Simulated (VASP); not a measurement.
# Bi2Se3 (I4mm) in VASP: relaxation of cell and atoms with PBE

Aim: the relaxation of cell and atoms of Bi2Se3 with PBE.

All numbers are computed with VASP 6.6.1; they aren't measurements. Logs are shortened: lines on timing, memory, paths and dates and some standing lists are left out, and cuts for length are marked.

## 1. The cell of the first run

The structure is tetragonal, space group I4mm (No. 107). The conventional cell has a = 5.075 Å, b = 5.075 Å, c = 12.561 Å, α = 90.00°, β = 90.00°, γ = 90.00°. Bi (site symmetry 2mm) has 2 Se at 2.69 to 3.59 Å and 4 Bi at 3.59 Å within 3.6 Å. Se (site symmetry 2mm) has 2 Se at 2.58 Å and 1 Bi at 2.69 Å within 3.4 Å. Se (site symmetry 4mm) has 4 Se at 2.58 Å within 3.4 Å.

The cell was generated, and may not be a known phase.

## 2. Relaxation of cell and atoms, PBE

INCAR reads:

```
PREC = Accurate
ENCUT = 500
EDIFF = 1E-7
ISMEAR = 0
SIGMA = 0.1
LREAL = F
LASPH = T
NELM = 120
ALGO = Normal
ISIF = 3
LWAVE = F
LCHARG = F
GGA = PE
IBRION = 2
NSW = 100
EDIFFG = -0.01
GGA_COMPAT = F
NELMIN = 4
```

KPOINTS reads:

```
Automatic mesh
0
Gamma
  10 10 10
```

POSCAR reads:

```
Bi2Se3
1.0
   -2.5377352566      2.5377352566      6.2803131089
    2.5377352566     -2.5377352566      6.2803131089
    2.5377352566      2.5377352566     -6.2803131089
Bi Se
2 3
Direct
    0.4123653380      0.9123653380      0.5000000000
    0.9123653380      0.4123653380      0.5000000000
    0.6264527161      0.1264527161      0.5000000000
    0.1264527161      0.6264527161      0.5000000000
    0.1634735419      0.1634735419      0.0000000000
```

Potentials or basis: VASP PAW PBE potentials, release 64 (Bi_d, Se).

Command:

```console
$ cat potpaw_PBE.64/Bi_d/POTCAR potpaw_PBE.64/Se/POTCAR > POTCAR
$ mpirun -np 1 vasp_std > vasp.out
```

OUTCAR:

```text
PREC = Accurate
   ENCUT = 500
   EDIFF = 1E-7
   ISMEAR = 0
   LREAL = F
   LASPH = T
   NELM = 120
   ISIF = 3
   GGA = PE
   IBRION = 2
   NSW = 100
   EDIFFG = -0.01
   NELMIN = 4

 ion  position               nearest neighbor table
   1  0.412  0.912  0.500-   3 2.69   2 3.59   2 3.59   2 3.59   2 3.59
   2  0.912  0.412  0.500-   4 2.69   1 3.59   1 3.59   1 3.59   1 3.59
   3  0.626  0.126  0.500-   5 2.58   5 2.58   1 2.69
   4  0.126  0.626  0.500-   5 2.58   5 2.58   2 2.69
   5  0.163  0.163  0.000-   3 2.58   4 2.58   4 2.58   3 2.58

  LATTYP: Found a body centered tetragonal cell.
 ALAT       =     5.0754705132
 C/A-ratio  =     2.4747707991

  Lattice vectors:

 A1 = (  -2.5377352566,   2.5377352566,   6.2803131089)
 A2 = (   2.5377352566,  -2.5377352566,   6.2803131089)
 A3 = (   2.5377352566,   2.5377352566,  -6.2803131089)

Analysis of symmetry for initial positions (statically):
=====================================================================
 Subroutine PRICEL returns:
 Original cell was already a primitive cell.

 Routine SETGRP: Setting up the symmetry group for a
 body centered tetragonal supercell.

 Subroutine GETGRP returns: Found  8 space group operations
 (whereof  8 operations were pure point group operations)
 out of a pool of 16 trial point group operations.

The static configuration has the point symmetry C_4v.

Analysis of symmetry for dynamics (positions and initial velocities):
=====================================================================
 Subroutine PRICEL returns:
 Original cell was already a primitive cell.

 Routine SETGRP: Setting up the symmetry group for a
 body centered tetragonal supercell.

 Subroutine GETGRP returns: Found  8 space group operations
 (whereof  8 operations were pure point group operations)
 out of a pool of 16 trial point group operations.

The dynamic configuration has the point symmetry C_4v.

 Subroutine INISYM returns: Found  8 space group operations
 (whereof  8 operations are pure point group operations),
 and found     1 'primitive' translations

----------------------------------------------------------------------------------------

                                     Primitive cell

  volume of cell :     161.7834

  direct lattice vectors                    reciprocal lattice vectors
    -2.537735257  2.537735257  6.280313109     0.000000000  0.197026068  0.079613865
     2.537735257 -2.537735257  6.280313109     0.197026068  0.000000000  0.079613865
     2.537735257  2.537735257 -6.280313109     0.197026068  0.197026068  0.000000000

  length of vectors
     7.233431635  7.233431635  7.233431635     0.212503268  0.212503268  0.278636938

  position of ions in fractional coordinates (direct lattice)
     0.412365338  0.912365338  0.500000000
     0.912365338  0.412365338  0.500000000
     0.626452716  0.126452716  0.500000000
     0.126452716  0.626452716  0.500000000
     0.163473542  0.163473542  0.000000000

  ion indices of the primitive-cell ions
   primitive index   ion index
                 1           1
                 2           2
                 3           3
                 4           4
                 5           5

----------------------------------------------------------------------------------------

 KPOINTS: Automatic mesh

Automatic generation of k-mesh.
 Grid dimensions read from file:
 generate k-points for:   10   10   10

 Generating k-lattice:

  Cartesian coordinates                     Fractional coordinates (reciprocal lattice)
     0.000000000  0.019702607  0.007961386     0.100000000  0.000000000  0.000000000
     0.019702607  0.000000000  0.007961386     0.000000000  0.100000000  0.000000000
     0.019702607  0.019702607  0.000000000     0.000000000  0.000000000  0.100000000

  Length of vectors
     0.021250327  0.021250327  0.027863694

  Shift w.r.t. Gamma in fractional coordinates (k-lattice)
     0.000000000  0.000000000  0.000000000

 Subroutine IBZKPT returns following result:
 ===========================================

 Found    102 irreducible k-points:

 Following reciprocal coordinates:
            Coordinates               Weight
  0.000000  0.000000  0.000000      1.000000
  0.100000 -0.000000  0.000000      8.000000
  0.200000 -0.000000  0.000000      8.000000
  0.300000  0.000000  0.000000      8.000000
  0.400000  0.000000  0.000000      8.000000
  0.500000  0.000000 -0.000000      4.000000
[... 16 lines left out ...]
  0.300000  0.300000 -0.000000      8.000000
  0.400000  0.300000 -0.000000     16.000000
 [... further k-points ...]
   k-points           NKPTS =    102   k-points in BZ     NKDIM =    102   number of bands    NBANDS=     28
   number of dos      NEDOS =    301   number of ions     NIONS =      5
   total plane-waves  NPLWV = 157464
   dimension x,y,z NGX =    54 NGY =   54 NGZ =   54
   dimension x,y,z NGXF=   108 NGYF=  108 NGZF=  108
   ions per type =               2   3
   NGX,Y,Z   is equivalent  to a cutoff of  12.41, 12.41, 12.41 a.u.
   NGXF,Y,Z  is equivalent  to a cutoff of  24.82, 24.82, 24.82 a.u.
 SYSTEM =  unknown system
   PREC   = accura    normal or accurate (medium, high low for compatibility)
   ISTART =      0    job   : 0-new  1-cont  2-samecut
   ICHARG =      2    charge: 1-file 2-atom 10-const
   ISPIN  =      1    spin polarized calculation?
   LNONCOLLINEAR =      F non collinear calculations
   LSORBIT =      F    spin-orbit coupling
   LASPH  =      T    aspherical Exc in radial PAW
   ENCUT  =  500.0 eV  36.75 Ry    6.06 a.u.  13.19 13.19 13.19*2*pi/ulx,y,z
   NELM   =    120;   NELMIN=  4; NELMDL= -5     # of ELM steps
   EDIFF  = 0.1E-06   stopping-criterion for ELM
   LREAL  =      F    real-space projection
   EDIFFG = -.1E-01   stopping-criterion for IOM
   NSW    =    100    number of steps for IOM
   IBRION =      2    ionic relax: 0-MD 1-quasi-New 2-CG
   NFREE  =      1    steps in history (QN), initial steepest desc. (CG)
   ISIF   =      3    stress and relaxation
   ISYM   =      2    0-nonsym 1-usesym 2-fastsym
   POTIM  = 0.5000    time-step for ionic-motion
   TEBEG  =    0.0;   TEEND  =   0.0 temperature during run
   PSTRESS=    0.0 pullay stress
   NELECT =      48.0000    total number of electrons
   NUPDOWN=      -1.0000    fix difference up-down
   EMIN   =  10.00;   EMAX   =-10.00  energy-range for DOS
   EFERMI =   0.00;   METHOD = LEGACY
   ISMEAR =     0;   SIGMA  =   0.10  broadening in eV -4-tet -1-fermi 0-gaus
   EFERMI_NEDOS =   21; number of points for ismear=-14 and -15
   IALGO  =     38    algorithm
   IMIX   =      4    mixing-type and parameters
     AMIX     =   0.40;   BMIX     =  1.00
     AMIX_MAG =   1.60;   BMIX_MAG =  1.00
  volume/ion in A,a.u.               =      32.36       218.35
  Fermi-wavevector in a.u.,A,eV,Ry     =   1.091886  2.063365 16.221068  1.192215
  Thomas-Fermi vector in A             =   2.228140
   LORBIT       =      0    0 simple, 1 ext, 2 COOP (PROOUT), +10 PAW based schemes
   GGA     = PE    functional components
   LHFCALC =     F    Hartree Fock is set to
   AEXX    =    0.0000 exact exchange contribution
   IVDW    =     0    specifies the selected vdW correction
   LEPSILON=     F    determine dielectric tensor
   LRPA    =     F    only Hartree local field effects (RPA)
 conjugate gradient relaxation of ions
 non-spin polarized calculation
 Gauss-broadening in eV      SIGMA  =   0.10
  energy-cutoff  :      500.00
  volume of cell :      161.78
 maximum number of plane-waves:      4135
 NGX is ok and might be reduce to    54

--------------------------------------- Ionic step        1  -------------------------------------------

 number of electron      47.9999997 magnetization

 Free energy of the ion-electron system (eV)
  ---------------------------------------------------
  ext. energy  EPLUGINS =         0.00000000
  ---------------------------------------------------
  free energy    TOTEN  =       -17.59834689 eV

  energy without entropy =      -17.58763771  energy(sigma->0) =      -17.59299230

------------------------ aborting loop because EDIFF is reached ----------------------------------------

  FORCE on cell =-STRESS in cart. coord.  units (eV):
  Direction    XX          YY          ZZ          XY          YZ          ZX
  --------------------------------------------------------------------------------------
  -------------------------------------------------------------------------------------
  Total        0.0623812      0.0623812     -0.0381640      0.0000000      0.0000000      0.0000000
  in kB        0.6177754      0.6177754     -0.3779465      0.0000000      0.0000000      0.0000000
  external PRESSURE =       0.2858681 kB  Pullay stress =       0.0000000 kB

 VOLUME and BASIS-vectors are now :
 -----------------------------------------------------------------------------
  energy-cutoff  :      500.00
  volume of cell :      161.78
      direct lattice vectors                 reciprocal lattice vectors
    -2.537735257  2.537735257  6.280313109     0.000000000  0.197026068  0.079613865
     2.537735257 -2.537735257  6.280313109     0.197026068  0.000000000  0.079613865
     2.537735257  2.537735257 -6.280313109     0.197026068  0.197026068  0.000000000

 POSITION                                       TOTAL-FORCE (eV/Angst)
 -----------------------------------------------------------------------------------
      2.53774      0.00000      5.17957        -0.000000      0.000000     -0.004722
      0.00000      2.53774      5.17957         0.000000     -0.000000     -0.004722
      0.00000      2.53774      1.58833         0.000000     -0.000000      0.000341
      2.53774      0.00000      1.58833        -0.000000      0.000000      0.000341
      0.00000      0.00000      2.05333        -0.000000     -0.000000      0.008764
 -----------------------------------------------------------------------------------
    total drift:                               -0.000000     -0.000000      0.000959

  FREE ENERGIE OF THE ION-ELECTRON SYSTEM (eV)
  ---------------------------------------------------
  free  energy   TOTEN  =       -17.5983468943 eV

  energy  without entropy=      -17.5876377127  energy(sigma->0) =      -17.59299230

--------------------------------------- Ionic step        2  -------------------------------------------

 number of electron      47.9999997 magnetization

 Free energy of the ion-electron system (eV)
  ---------------------------------------------------
  ext. energy  EPLUGINS =         0.00000000
  ---------------------------------------------------
  free energy    TOTEN  =       -17.59839986 eV

  energy without entropy =      -17.58753938  energy(sigma->0) =      -17.59296962

 E-fermi :   3.7677     XC(G=0):  -8.8564

 val. band max:        3.7585155079   @ k =   0.5000   0.1000  -0.0000
 cond. band min:       3.7793485325   @ k =  -0.2000   0.4000   0.1000
 fundamental gap:      0.0208330246
 Fermi energy:         3.7677288705

 k-point     1 :       0.0000    0.0000    0.0000
  band No.  band energies     occupation
      1     -19.1185      2.00000
      2     -19.0614      2.00000
      3     -19.0528      2.00000
      4     -19.0485      2.00000
      5     -19.0485      2.00000
      6     -19.0191      2.00000
[... 20 lines left out ...]
     27       6.6775      0.00000
     28       6.9010      0.00000

 k-point     2 :       0.1000   -0.0000    0.0000
  band No.  band energies     occupation
      1     -19.1171      2.00000
      2     -19.0628      2.00000
      3     -19.0489      2.00000
      4     -19.0478      2.00000
      5     -19.0478      2.00000
      6     -19.0199      2.00000
[... 674 lines left out ...]
 k-point    24 :       0.4000    0.3000   -0.0000
  band No.  band energies     occupation
      1     -19.1032      2.00000
      2     -19.0925      2.00000
      3     -19.0511      2.00000
      4     -19.0437      2.00000
      5     -19.0245      2.00000
      6     -19.0170      2.00000
[... 20 lines left out ...]
     27       6.0111      0.00000
     28       6.3547      0.00000

 [... further k-points ...]

------------------------ aborting loop because EDIFF is reached ----------------------------------------

  FORCE on cell =-STRESS in cart. coord.  units (eV):
  Direction    XX          YY          ZZ          XY          YZ          ZX
  --------------------------------------------------------------------------------------
  -------------------------------------------------------------------------------------
  Total        0.0005806      0.0005806     -0.0230220      0.0000000      0.0000000      0.0000000
  in kB        0.0057445      0.0057445     -0.2278019      0.0000000      0.0000000      0.0000000
  external PRESSURE =      -0.0721043 kB  Pullay stress =       0.0000000 kB

 VOLUME and BASIS-vectors are now :
 -----------------------------------------------------------------------------
  energy-cutoff  :      500.00
  volume of cell :      161.92
      direct lattice vectors                 reciprocal lattice vectors
    -2.539262687  2.539262687  6.278000532     0.000000000  0.196907552  0.079643192
     2.539262687 -2.539262687  6.278000532     0.196907552  0.000000000  0.079643192
     2.539262687  2.539262687 -6.278000532     0.196907552  0.196907552  0.000000000

 POSITION                                       TOTAL-FORCE (eV/Angst)
 -----------------------------------------------------------------------------------
      2.53926     -0.00000      5.17743        -0.000000     -0.000000     -0.007145
     -0.00000      2.53926      5.17743         0.000000      0.000000     -0.007145
      0.00000      2.53926      1.58776         0.000000     -0.000000      0.005558
      2.53926      0.00000      1.58776        -0.000000      0.000000      0.005558
      2.53926      2.53926     -4.22500         0.000000      0.000000      0.003174
 -----------------------------------------------------------------------------------
    total drift:                               -0.000000     -0.000000      0.001125

  FREE ENERGIE OF THE ION-ELECTRON SYSTEM (eV)
  ---------------------------------------------------
  free  energy   TOTEN  =       -17.5983998576 eV

  energy  without entropy=      -17.5875393824  energy(sigma->0) =      -17.59296962

 reached required accuracy - stopping structural energy minimisation
```

Wall time 37 min (1 thread of Oxide Virtual Turin-like, shared host); peak memory 0.63 GiB.

Results:

| Property | Result |
| --- | --- |
| Free energy | -17.5984 eV |
| Relaxed volume | 32.38 Å³/atom |
| Relaxed cell | a = 7.232 Å, b = 7.232 Å, c = 7.232 Å, α = 138.89°, β = 138.89°, γ = 59.54° |
| Space group after relaxing (to 0.1 Å) | I4mm (No. 107) |
| Energy gained by relaxing | 0.0 meV/atom |
| Ionic steps | 2 |
| Pressure after relaxing | 0.0 GPa |
| Largest force after relaxing | 0.007 eV/Å |
| Band gap on the k mesh | zero (bands 24 and 25 overlap by 0.18 eV) |

Forces on the atoms (eV/Å):
```
Bi   0.000  0.000 -0.007
Bi   0.000  0.000 -0.007
Se   0.000  0.000  0.006
Se   0.000  0.000  0.006
Se   0.000  0.000  0.003
```

Final structure:
```
Bi Se
1.0
    -2.53926    2.53926    6.27800
     2.53926   -2.53926    6.27800
     2.53926    2.53926   -6.27800
Bi Se
2 3
Direct
  0.41235 0.91235 0.50000
  0.91235 0.41235 0.50000
  0.62645 0.12645 0.50000
  0.12645 0.62645 0.50000
  0.16351 0.16351 0.00000
```

Caveat: spin-orbit coupling is left out, which moves the levels of the heavy elements.

The gap in the log of VASP goes by the Fermi energy; the results here count the filled bands.